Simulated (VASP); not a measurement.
# PtS2 (P-3m1) in VASP: vibrations by perturbation theory with PBE

Aim: the vibrations by perturbation theory of PtS2 with PBE.

Program: VASP 6.6.1. These are calculated values, not measurements. Logs are shortened: lines on timing, memory, paths and dates and some standing lists are left out, and cuts for length are marked.

## Step 1: The cell of the first run

The structure is trigonal, space group P-3m1 (No. 164). Conventional cell: a = 3.577 Å, b = 3.577 Å, c = 6.497 Å, α = 90.00°, β = 90.00°, γ = 120.00°. Pt (site symmetry -3m) has 6 S at 2.40 Å within 3.2 Å. Within 3.3 Å of S (site symmetry 3m) lie 3 Pt at 2.40 Å and 3 S at 3.21 Å.

## Step 2: Vibrations by perturbation theory, PBE

File INCAR:

```
PREC = Accurate
ENCUT = 520
EDIFF = 1E-8
ISMEAR = 0
SIGMA = 0.01
LREAL = False
LASPH = True
NELM = 100
ALGO = Normal
ISIF = 2
LWAVE = False
LCHARG = True
GGA = PE
IBRION = 8
NSW = 1
LEPSILON = True
```

File KPOINTS:

```
regular mesh
0
Gamma
  12 12 4
```

File POSCAR:

```
PtS2
1.0
    3.5765169778      0.0000000000      0.0000000000
   -1.7882584889      3.0973545598      0.0000000000
    0.0000000000      0.0000000000      6.4970108268
Pt S
1 2
Direct
    0.0000000000      0.0000000000      0.0000000000
    0.3333333333      0.6666666667      0.1889487783
    0.6666666667      0.3333333333      0.8110512217
```

Potentials or basis: VASP PAW PBE potentials, release 64 (Pt, S).

The run is started by

```bash
$ cat potpaw_PBE.64/Pt/POTCAR potpaw_PBE.64/S/POTCAR > POTCAR
$ mpirun -np 1 vasp_std > vasp.out
```

OUTCAR:

```text
PREC = Accurate
   ENCUT = 520
   EDIFF = 1E-8
   ISMEAR = 0
   LREAL = False
   LASPH = True
   NELM = 100
   ISIF = 2
   GGA = PE
   IBRION = 8
   NSW = 1
   LEPSILON = True

 ion  position               nearest neighbor table
   1  0.000  0.000  0.000-   2 2.40   3 2.40   2 2.40   3 2.40   3 2.40   2 2.40
   2  0.333  0.667  0.189-   1 2.40   1 2.40   1 2.40
   3  0.667  0.333  0.811-   1 2.40   1 2.40   1 2.40

  LATTYP: Found a hexagonal cell.
 ALAT       =     3.5765169778
 C/A-ratio  =     1.8165748596

  Lattice vectors:

 A1 = (   3.5765169778,   0.0000000000,   0.0000000000)
 A2 = (  -1.7882584889,   3.0973545598,   0.0000000000)
 A3 = (   0.0000000000,   0.0000000000,   6.4970108268)

Analysis of symmetry for initial positions (statically):
=====================================================================
 Subroutine PRICEL returns:
 Original cell was already a primitive cell.

 Routine SETGRP: Setting up the symmetry group for a
 hexagonal supercell.

 Subroutine GETGRP returns: Found 12 space group operations
 (whereof 12 operations were pure point group operations)
 out of a pool of 24 trial point group operations.

The static configuration has the point symmetry D_3d.

Analysis of symmetry for dynamics (positions and initial velocities):
=====================================================================
 Subroutine PRICEL returns:
 Original cell was already a primitive cell.

 Routine SETGRP: Setting up the symmetry group for a
 hexagonal supercell.

 Subroutine GETGRP returns: Found 12 space group operations
 (whereof 12 operations were pure point group operations)
 out of a pool of 24 trial point group operations.

The dynamic configuration has the point symmetry D_3d.

 Subroutine INISYM returns: Found 12 space group operations
 (whereof 12 operations are pure point group operations),
 and found     1 'primitive' translations

----------------------------------------------------------------------------------------

                                     Primitive cell

  volume of cell :      71.9722

  direct lattice vectors                    reciprocal lattice vectors
     3.576516978  0.000000000  0.000000000     0.279601637  0.161428080  0.000000000
    -1.788258489  3.097354560  0.000000000     0.000000000  0.322856160  0.000000000
     0.000000000  0.000000000  6.497010827     0.000000000  0.000000000  0.153916936

  length of vectors
     3.576516978  3.576516978  6.497010827     0.322856160  0.322856160  0.153916936

  position of ions in fractional coordinates (direct lattice)
     0.000000000  0.000000000  0.000000000
     0.333333333  0.666666667  0.188948778
     0.666666667  0.333333333  0.811051222

  ion indices of the primitive-cell ions
   primitive index   ion index
                 1           1
                 2           2
                 3           3

----------------------------------------------------------------------------------------

 KPOINTS: regular mesh

Automatic generation of k-mesh.
 Grid dimensions read from file:
 generate k-points for:   12   12    4

 Generating k-lattice:

  Cartesian coordinates                     Fractional coordinates (reciprocal lattice)
[... 607 lines left out ...]
     0.00015  0.00000 -0.00000
     0.00000  0.00015  0.00000
     0.00000  0.00000 -0.00050

--------------------------------------- Ionic step        4  -------------------------------------------

------------------------ aborting loop because EDIFF is reached ----------------------------------------

[... ionic steps 5 to 5 ...]

--------------------------------------- Ionic step        6  -------------------------------------------

------------------------ aborting loop because EDIFF is reached ----------------------------------------

--------------------------------------- Ionic step        7  -------------------------------------------

------------------------ aborting loop because EDIFF is reached ----------------------------------------

[... ionic steps 8 to 8 ...]

--------------------------------------- Ionic step        9  -------------------------------------------

 Free energy of the ion-electron system (eV)
  ---------------------------------------------------
  ---------------------------------------------------
  free energy    TOTEN  =        -0.12424571 eV

  energy without entropy =       -0.12424571

------------------------ aborting loop because EDIFF is reached ----------------------------------------

 INTERNAL STRAIN TENSOR  FOR ION    2  DIRECTION 3   (eV/Angst):
 -----------------------------------------------------------------------------
   -12.11027  0.00000  0.00000
     0.00000-12.11027  0.00000
     0.00000 -0.00000-15.05661

 MACROSCOPIC STATIC DIELECTRIC TENSOR (including local field effects in DFT)
 ------------------------------------------------------
          12.605337     0.000000     0.000000
           0.000000    12.605337    -0.000000
          -0.000000    -0.000000     3.444836
 ------------------------------------------------------

 PIEZOELECTRIC TENSOR (including local field effects)  for field in x, y, z        (e  Angst)
          XX          YY          ZZ          XY          YZ          ZX
  --------------------------------------------------------------------------------
  x     0.00000     0.00000     0.00000     0.00000     0.00000     0.00000
  y     0.00000     0.00000     0.00000     0.00000     0.00000     0.00000
  z     0.00000     0.00000     0.00000     0.00000     0.00000     0.00000

 PIEZOELECTRIC TENSOR (including local field effects)  for field in x, y, z        (C/m^2)
          XX          YY          ZZ          XY          YZ          ZX
  --------------------------------------------------------------------------------
  x     0.00000     0.00000     0.00000     0.00000     0.00000     0.00000
  y     0.00000     0.00000     0.00000     0.00000     0.00000     0.00000
  z     0.00000     0.00000     0.00000     0.00000     0.00000     0.00000

 BORN EFFECTIVE CHARGES (including local field effects) (in |e|, cummulative output)
 ---------------------------------------------------------------------------------
 ion    1
    1     2.65583     0.00000     0.00000
    2     0.00000     2.65583     0.00000
    3     0.00000     0.00000    -0.01963
 ion    2
    1    -1.32791     0.00000     0.00000
    2     0.00000    -1.32791     0.00000
    3     0.00000     0.00000     0.00981
 ion    3
    1    -1.32791     0.00000     0.00000
    2     0.00000    -1.32791     0.00000
    3     0.00000     0.00000     0.00981

 INTERNAL STRAIN TENSOR FOR ION    3 for displacements in x,y,z  (eV/Angst):
          X           Y           Z          XY          YZ          ZX
  --------------------------------------------------------------------------------
  x     0.00000     0.00000     0.00000    -5.91166     0.00000    11.23475
  y    -5.91166     5.91166     0.00000     0.00000    12.11153     0.00000
  z    12.11027    12.11027    15.05661     0.00000     0.00000     0.00000

 SECOND DERIVATIVES (NOT SYMMETRIZED)
 ------------------------------------
               1X          1Y          1Z          2X          2Y          2Z          3X          3Y          3Z
  1X   -16.473728    0.000000    0.000000    8.236864    0.000000    0.000000    8.236864    0.000000    0.000000
  1Y     0.000000  -16.473728    0.000000    0.000000    8.236864    0.000000    0.000000    8.236864    0.000000
  1Z     0.000000   -0.000000  -17.875644   -0.000000    0.000000    8.937822   -0.000000    0.000000    8.937822
  2X     8.238699    0.000000    0.000000   -8.940681    0.000000    0.000000    0.701982    0.000000    0.000000
  2Y     0.000000    8.238699   -0.000000    0.000000   -8.940681    0.000000    0.000000    0.701982    0.000000
  2Z     0.000000    0.000000    8.941363    0.000000   -0.000000  -10.628411    0.000000   -0.000000    1.687048
  3X     8.238699    0.000000    0.000000    0.701982    0.000000    0.000000   -8.940681    0.000000    0.000000
  3Y     0.000000    8.238699   -0.000000    0.000000    0.701982    0.000000    0.000000   -8.940681    0.000000
  3Z     0.000000    0.000000    8.941363    0.000000   -0.000000    1.687048    0.000000   -0.000000  -10.628411

 Eigenvectors and eigenvalues of the dynamical matrix
 ----------------------------------------------------

   1 f  =    9.688435 THz    60.874233 2PiTHz  323.171410 cm-1    40.068130 meV
             X         Y         Z           dx          dy          dz
      0.000000  0.000000  0.000000    -0.000000   -0.000000    0.000000
     -0.000000  2.064903  1.227602    -0.000000    0.000000   -0.707107
      1.788258  1.032452  5.269409     0.000000    0.000000    0.707107
[... 43 lines left out ...]
   9 f/i=    0.000813 THz     0.005109 2PiTHz    0.027124 cm-1     0.003363 meV
             X         Y         Z           dx          dy          dz
      0.000000  0.000000  0.000000    -0.000000    0.000000    0.867561
     -0.000000  2.064903  1.227602    -0.000000    0.000000    0.351666
      1.788258  1.032452  5.269409    -0.000000    0.000000    0.351666

--------------------------------------------------------------------------------------------------------

 MACROSCOPIC STATIC DIELECTRIC TENSOR IONIC CONTRIBUTION
 ------------------------------------------------------
           1.076409     0.000000     0.000000
           0.000000     1.076409    -0.000000
           0.000000    -0.000000     0.000054
 ------------------------------------------------------

 ELASTIC MODULI CONTR FROM IONIC RELAXATION (kBar)
 Direction    XX          YY          ZZ          XY          YZ          ZX
 --------------------------------------------------------------------------------
 XX        -691.5523   -368.8313   -659.1836      0.0000    330.5880     -0.0000
 YY        -368.8313   -691.5523   -659.1836     -0.0000   -330.5880      0.0000
 ZZ        -659.1836   -659.1836   -819.5583     -0.0000      0.0000      0.0000
 XY           0.0000     -0.0000     -0.0000   -161.3605     -0.0000    306.6561
 YZ         330.5880   -330.5880      0.0000     -0.0000   -677.2938      0.0000
 ZX          -0.0000      0.0000      0.0000    306.6561      0.0000   -582.7818
 --------------------------------------------------------------------------------

 PIEZOELECTRIC TENSOR IONIC CONTR  for field in x, y, z        (C/m^2)
          XX          YY          ZZ          XY          YZ          ZX
  --------------------------------------------------------------------------------
  x    -0.00000     0.00000    -0.00000     0.00000     0.00000    -0.00000
  y     0.00000    -0.00000    -0.00000     0.00000    -0.00000    -0.00000
  z    -0.00000    -0.00000    -0.00000     0.00000     0.00000    -0.00000
```

Run time: 13 min. Hardware: 1 thread of Intel Xeon 6975P-C (Granite Rapids), shared host; peak memory 0.79 GiB.

Results:

- Electronic dielectric tensor (diagonal): 12.61, 12.61, 3.44
- Born charges (mean of the diagonal): Pt +1.76; S -0.88 e
- Highest phonon frequency at Γ, LO-TO splitting left out: 323 cm⁻¹

Phonon frequencies in cm⁻¹ (negative: imaginary):
```csv
q point,frequencies
"(0.000, 0.000, 0.000)",0 0 0 286 286 305 305 317 323
```

Electronic dielectric tensor:
```
12.61  0.00  0.00
 0.00 12.61  0.00
 0.00  0.00  3.44
```

Born effective charge tensors (e):
atom 1, Pt
```
 2.66  0.00  0.00
 0.00  2.66  0.00
 0.00  0.00 -0.02
```
atom 2, S
```
-1.33  0.00  0.00
 0.00 -1.33  0.00
 0.00  0.00  0.01
```
atom 3, S
```
-1.33  0.00  0.00
 0.00 -1.33  0.00
 0.00  0.00  0.01
```

Caveat: spin-orbit coupling is left out, which moves the levels of the heavy elements.
